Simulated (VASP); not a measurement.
# AgCl (P6_3/mmc) in VASP: notebook, part 2 of 4

VASP 6.6.1.

## (3) Single point, PBE

INCAR

```
SYSTEM = AgCl
PREC = Accurate ; ENCUT = 500
EDIFF = 1E-6 ; ISMEAR = 0
SIGMA = 0.01 ; LREAL = .FALSE.
LASPH = .TRUE. ; NELM = 120
ALGO = Normal ; ISIF = 2
LWAVE = .FALSE. ; LCHARG = .TRUE.
GGA = PE ; LELF = .TRUE.
LVHAR = .TRUE. ; NBANDS = 26
GGA_COMPAT = .FALSE.
```

KPOINTS

```
Automatic mesh
0
G
  6 6 2
  0 0 0
```

POSCAR

```
AgCl
1.0
    4.0048622527      0.0000000000      0.0000000000
   -2.0024311263      3.4683124495      0.0000000000
    0.0000000000      0.0000000000      6.2010356586
Ag Cl
2 2
Direct
    0.0000000000      0.0000000000      0.0000000000
    0.0000000000      0.0000000000      0.5000000000
    0.3333333333      0.6666666667      0.2500000000
    0.6666666667      0.3333333333      0.7500000000
```

Potentials or basis: VASP PAW PBE potentials, release 64 (Ag, Cl).

The run is started by

```console
> cat potpaw_PBE.64/Ag/POTCAR potpaw_PBE.64/Cl/POTCAR > POTCAR
> mpirun -np 1 vasp_std > vasp.out
```

OUTCAR:

```text
SYSTEM = AgCl
   PREC = Accurate
   ENCUT = 500
   EDIFF = 1E-6
   ISMEAR = 0
   LREAL = .FALSE.
   LASPH = .TRUE.
   NELM = 120
   ISIF = 2
   GGA = PE

 ion  position               nearest neighbor table
   1  0.000  0.000  0.000-   3 2.78   4 2.78   3 2.78   4 2.78   4 2.78   3 2.78   2 3.10   2 3.10

   2  0.000  0.000  0.500-   3 2.78   4 2.78   3 2.78   4 2.78   4 2.78   3 2.78   1 3.10   1 3.10

   3  0.333  0.667  0.250-   1 2.78   2 2.78   1 2.78   2 2.78   1 2.78   2 2.78
   4  0.667  0.333  0.750-   1 2.78   2 2.78   1 2.78   2 2.78   1 2.78   2 2.78

  LATTYP: Found a hexagonal cell.
 ALAT       =     4.0048622527
 C/A-ratio  =     1.5483767649

  Lattice vectors:

 A1 = (   4.0048622527,   0.0000000000,   0.0000000000)
 A2 = (  -2.0024311263,   3.4683124495,   0.0000000000)
 A3 = (   0.0000000000,   0.0000000000,   6.2010356586)

Analysis of symmetry for initial positions (statically):
=====================================================================
 Subroutine PRICEL returns:
 Original cell was already a primitive cell.

 Routine SETGRP: Setting up the symmetry group for a
 hexagonal supercell.

 Subroutine GETGRP returns: Found 24 space group operations
 (whereof 12 operations were pure point group operations)
 out of a pool of 24 trial point group operations.

The static configuration has the point symmetry D_3d.
 The point group associated with its full space group is D_6h.

Analysis of symmetry for dynamics (positions and initial velocities):
=====================================================================
 Subroutine PRICEL returns:
 Original cell was already a primitive cell.

 Routine SETGRP: Setting up the symmetry group for a
 hexagonal supercell.

 Subroutine GETGRP returns: Found 24 space group operations
 (whereof 12 operations were pure point group operations)
 out of a pool of 24 trial point group operations.

The dynamic configuration has the point symmetry D_3d.
 The point group associated with its full space group is D_6h.

 Subroutine INISYM returns: Found 24 space group operations
 (whereof 12 operations are pure point group operations),
[... 110 lines left out ...]
  volume/ion in A,a.u.               =      21.53       145.31
  Fermi-wavevector in a.u.,A,eV,Ry     =   1.224012  2.313047 20.384320  1.498205
  Thomas-Fermi vector in A             =   2.359102
   LORBIT       =      0    0 simple, 1 ext, 2 COOP (PROOUT), +10 PAW based schemes
   GGA     = PE    functional components
   LHFCALC =     F    Hartree Fock is set to
   AEXX    =    0.0000 exact exchange contribution
   IVDW    =     0    specifies the selected vdW correction
   LEPSILON=     F    determine dielectric tensor
   LRPA    =     F    only Hartree local field effects (RPA)
 non-spin polarized calculation
 Gauss-broadening in eV      SIGMA  =   0.01
  energy-cutoff  :      500.00
  volume of cell :       86.13
 maximum number of plane-waves:      2214
 NGX is ok and might be reduce to    30
   NGX = 15   NGY = 15   NGZ = 23

 number of electron      36.0000006 magnetization

 Free energy of the ion-electron system (eV)
  ---------------------------------------------------
  ext. energy  EPLUGINS =         0.00000000
  ---------------------------------------------------
  free energy    TOTEN  =       -10.78177597 eV

  energy without entropy =      -10.78177597  energy(sigma->0) =      -10.78177597

 E-fermi :   3.6426     XC(G=0):  -9.8779

 val. band max:        3.5891048348   @ k =   0.0000   0.0000   0.0000
 cond. band min:       4.4970192325   @ k =   0.0000   0.0000   0.0000
 fundamental gap:      0.9079143977
 Fermi energy:         3.6425813795

 k-point     1 :       0.0000    0.0000    0.0000
  band No.  band energies     occupation
      1     -11.3849      2.00000
      2     -10.9072      2.00000
      3      -1.3855      2.00000
      4      -0.6131      2.00000
      5      -0.6131      2.00000
      6       0.4398      2.00000
[... 395 lines left out ...]
     25      12.9659      0.00000
     26      12.9659      0.00000

------------------------ aborting loop because EDIFF is reached ----------------------------------------

  FORCE on cell =-STRESS in cart. coord.  units (eV):
  Direction    XX          YY          ZZ          XY          YZ          ZX
  --------------------------------------------------------------------------------------
  -------------------------------------------------------------------------------------
  Total        0.8720521      0.8720521      0.6954243      0.0000000     -0.0000000     -0.0000000
  in kB       16.2212000     16.2212000     12.9357149      0.0000000     -0.0000000     -0.0000000
  external PRESSURE =      15.1260383 kB  Pullay stress =       0.0000000 kB

 VOLUME and BASIS-vectors are now :
 -----------------------------------------------------------------------------
  energy-cutoff  :      500.00
  volume of cell :       86.13
      direct lattice vectors                 reciprocal lattice vectors
     4.004862253  0.000000000  0.000000000     0.249696478  0.144162329  0.000000000
    -2.002431126  3.468312449  0.000000000     0.000000000  0.288324658  0.000000000
     0.000000000  0.000000000  6.201035659     0.000000000  0.000000000  0.161263385

 POSITION                                       TOTAL-FORCE (eV/Angst)
 -----------------------------------------------------------------------------------
      0.00000      0.00000      0.00000        -0.000000      0.000000     -0.000000
      0.00000      0.00000      3.10052        -0.000000      0.000000     -0.000000
     -0.00000      2.31221      1.55026        -0.000000      0.000000      0.000000
      2.00243      1.15610      4.65078         0.000000     -0.000000     -0.000000
 -----------------------------------------------------------------------------------
    total drift:                               -0.000000      0.000000     -0.000000

  FREE ENERGIE OF THE ION-ELECTRON SYSTEM (eV)
  ---------------------------------------------------
  free  energy   TOTEN  =       -10.7817759670 eV

  energy  without entropy=      -10.7817759670  energy(sigma->0) =      -10.78177597
```

It took 28 s on 1 thread of Intel Xeon Platinum 8259CL at 2.50GHz (Skylake/Cascade Lake), shared host; peak memory 0.19 GiB.

Results:

* Free energy: -10.7818 eV
* Pressure: 1.5 GPa
* Band gap on the k mesh: 0.91 eV

Levels at points of the mesh, in eV from the valence-band top:
| k point | band 14 | band 15 | band 16 | band 17 | band 18 | band 19 | band 20 | band 21 | band 22 | band 23 |
| --- | --- | --- | --- | --- | --- | --- | --- | --- | --- | --- |
| (0.00, 0.00, 0.00) | -1.88 | -1.88 | -1.06 | 0.00 | 0.00 | 0.91 | 4.10 | 7.15 | 7.90 | 7.90 |
| (0.50, 0.00, 0.00) | -1.88 | -1.81 | -1.63 | -0.23 | -0.04 | 4.50 | 4.53 | 4.82 | 7.73 | 7.77 |
| (0.00, 0.00, 0.50) | -2.07 | -0.67 | -0.67 | -0.67 | -0.67 | 2.92 | 2.92 | 8.30 | 8.30 | 8.70 |
| (0.50, 0.00, 0.50) | -1.90 | -0.90 | -0.90 | -0.84 | -0.84 | 3.50 | 3.50 | 7.83 | 7.83 | 8.25 |

Caveat: the k points lie up to 0.51 Å⁻¹ apart.

## (4) Single point, PBE

INCAR

```
PREC = Accurate ; ENCUT = 500
EDIFF = 1E-6 ; ISMEAR = 0
SIGMA = 0.01 ; LREAL = F
LASPH = T ; NELM = 120
ALGO = Normal ; ISIF = 2
LWAVE = F ; LCHARG = F
GGA = PE ; NBANDS = 26
GGA_COMPAT = F
```

KPOINTS

```
regular mesh
0
Gamma
  6 6 2
```

POSCAR is that of step 3.

The run is started by

```console
> cat potpaw_PBE.64/Ag/POTCAR potpaw_PBE.64/Cl/POTCAR > POTCAR
> mpirun -np 1 vasp_std > vasp.out
```

It took 27 s on 1 thread of Intel Xeon Platinum 8259CL at 2.50GHz (Skylake/Cascade Lake), shared host; peak memory 0.19 GiB.

Results (log left out):

```yaml
Free_energy: -10.7818 eV
Pressure: 1.5 GPa
Band_gap_on_the_k_mesh: 0.91 eV
```

Stress tensor (GPa, compression positive):
```
1.62 0.00 0.00
0.00 1.62 0.00
0.00 0.00 1.29
```

Levels at points of the mesh, in eV from the valence-band top:
| k point | band 15 | band 16 | band 17 | band 18 | band 19 | band 20 | band 21 | band 22 |
| --- | --- | --- | --- | --- | --- | --- | --- | --- |
| (0.00, 0.00, 0.00) | -1.88 | -1.06 | 0.00 | 0.00 | 0.91 | 4.10 | 7.15 | 7.90 |
| (0.50, 0.00, 0.00) | -1.81 | -1.63 | -0.23 | -0.04 | 4.50 | 4.53 | 4.82 | 7.73 |
| (0.00, 0.00, 0.50) | -0.67 | -0.67 | -0.67 | -0.67 | 2.92 | 2.92 | 8.30 | 8.30 |
| (0.50, 0.00, 0.50) | -0.90 | -0.90 | -0.84 | -0.84 | 3.50 | 3.50 | 7.83 | 7.83 |

Caveat: the k points lie up to 0.51 Å⁻¹ apart.

## (5) Single point, PBEsol

INCAR

```
PREC     = Accurate       # precision mode
ENCUT    = 500            # plane-wave cutoff, eV
EDIFF    = 1E-6           # SCF threshold, eV
ISMEAR   = 0              # smearing method
SIGMA    = 0.01           # smearing width, eV
LREAL    = F              # projectors in reciprocal space
LASPH    = T              # aspherical terms in the spheres
NELM     = 120            # most SCF steps
ALGO     = Normal         # electronic algorithm
ISIF     = 2              # what is computed and relaxed
LWAVE    = F              # write WAVECAR
LCHARG   = F              # write CHGCAR
GGA      = PS             # functional
NBANDS   = 26             # bands
GGA_COMPAT= F
```

KPOINTS

```
Automatic mesh
0
Gamma
  6 6 2
```

POSCAR is that of step 4.

Potentials or basis: VASP PAW PBE potentials, release 64 (Ag, Cl).

The run is started by

```console
> cat potpaw_PBE.64/Ag/POTCAR potpaw_PBE.64/Cl/POTCAR > POTCAR
> mpirun -np 1 vasp_std > vasp.out
```

OUTCAR:

```text
PREC = Accurate
   ENCUT = 500
   EDIFF = 1E-6
   ISMEAR = 0
   LREAL = F
   LASPH = T
   NELM = 120
   ISIF = 2
   GGA = PS

 ion  position               nearest neighbor table
   1  0.000  0.000  0.000-   3 2.78   4 2.78   3 2.78   4 2.78   4 2.78   3 2.78   2 3.10   2 3.10

   2  0.000  0.000  0.500-   3 2.78   4 2.78   3 2.78   4 2.78   4 2.78   3 2.78   1 3.10   1 3.10

   3  0.333  0.667  0.250-   1 2.78   2 2.78   1 2.78   2 2.78   1 2.78   2 2.78
[... 597 lines left out ...]
  FORCE on cell =-STRESS in cart. coord.  units (eV):
  Direction    XX          YY          ZZ          XY          YZ          ZX
  --------------------------------------------------------------------------------------
  -------------------------------------------------------------------------------------
  Total       -1.2809229     -1.2809229     -1.7256684     -0.0000000      0.0000000      0.0000000
  in kB      -23.8266799    -23.8266799    -32.0994738     -0.0000000      0.0000000      0.0000000
  external PRESSURE =     -26.5842779 kB  Pullay stress =       0.0000000 kB

 VOLUME and BASIS-vectors are now :
 -----------------------------------------------------------------------------
  energy-cutoff  :      500.00
  volume of cell :       86.13
      direct lattice vectors                 reciprocal lattice vectors
     4.004862253  0.000000000  0.000000000     0.249696478  0.144162329  0.000000000
    -2.002431126  3.468312449  0.000000000     0.000000000  0.288324658  0.000000000
     0.000000000  0.000000000  6.201035659     0.000000000  0.000000000  0.161263385

 POSITION                                       TOTAL-FORCE (eV/Angst)
 -----------------------------------------------------------------------------------
      0.00000      0.00000      0.00000         0.000000      0.000000     -0.000000
      0.00000      0.00000      3.10052         0.000000      0.000000     -0.000000
     -0.00000      2.31221      1.55026        -0.000000     -0.000000      0.000000
      2.00243      1.15610      4.65078         0.000000     -0.000000      0.000000
 -----------------------------------------------------------------------------------
    total drift:                               -0.000000      0.000000     -0.000000

  FREE ENERGIE OF THE ION-ELECTRON SYSTEM (eV)
  ---------------------------------------------------
  free  energy   TOTEN  =       -12.0897981353 eV

  energy  without entropy=      -12.0897981353  energy(sigma->0) =      -12.08979814
```

OSZICAR:

```text
N       E                     dE             d eps       ncg     rms          rms(c)
DAV:   1     0.227652170847E+03    0.22765E+03   -0.17097E+04   728   0.123E+03
DAV:   2    -0.215432792825E+00   -0.22787E+03   -0.21778E+03   844   0.275E+02
DAV:   3    -0.123303396131E+02   -0.12115E+02   -0.12025E+02   848   0.646E+01
DAV:   4    -0.124596922777E+02   -0.12935E+00   -0.12929E+00   816   0.733E+00
DAV:   5    -0.124617406666E+02   -0.20484E-02   -0.20483E-02   820   0.934E-01    0.920E+00
DAV:   6    -0.120932987551E+02    0.36844E+00   -0.84134E-01   784   0.962E+00    0.617E+00
DAV:   7    -0.120941501853E+02   -0.85143E-03   -0.24212E-01   756   0.264E+00    0.248E+00
DAV:   8    -0.120898473856E+02    0.43028E-02   -0.14785E-02   792   0.108E+00    0.447E-01
DAV:   9    -0.120897180586E+02    0.12933E-03   -0.31452E-03   808   0.543E-01    0.698E-02
DAV:  10    -0.120897660561E+02   -0.47997E-04   -0.16637E-04   808   0.838E-02    0.391E-02
DAV:  11    -0.120897991147E+02   -0.33059E-04   -0.31215E-05   732   0.456E-02    0.145E-02
DAV:  12    -0.120897980915E+02    0.10232E-05   -0.34223E-06   740   0.221E-02    0.238E-03
DAV:  13    -0.120897981353E+02   -0.43824E-07   -0.66524E-07   496   0.498E-03
   1 F= -.12089798E+02 E0= -.12089798E+02  d E =-.271983E-67
```

Run time: 29 s. Hardware: 1 thread of Intel Xeon Platinum 8259CL at 2.50GHz (Skylake/Cascade Lake), shared host; peak memory 0.19 GiB.

Results:

```yaml
Free_energy: -12.0898 eV
Pressure: -2.7 GPa
Band_gap_on_the_k_mesh: 0.74 eV
```

Stress tensor (GPa, compression positive):
```
-2.38  0.00  0.00
 0.00 -2.38  0.00
 0.00  0.00 -3.21
```

Caveat: the k points lie up to 0.51 Å⁻¹ apart; semilocal functionals underestimate gaps, and a narrow one can read as zero; the PAW data sets were made with another functional, which shifts forces and pressure a little.

(Part 2 of 4 ends here.)
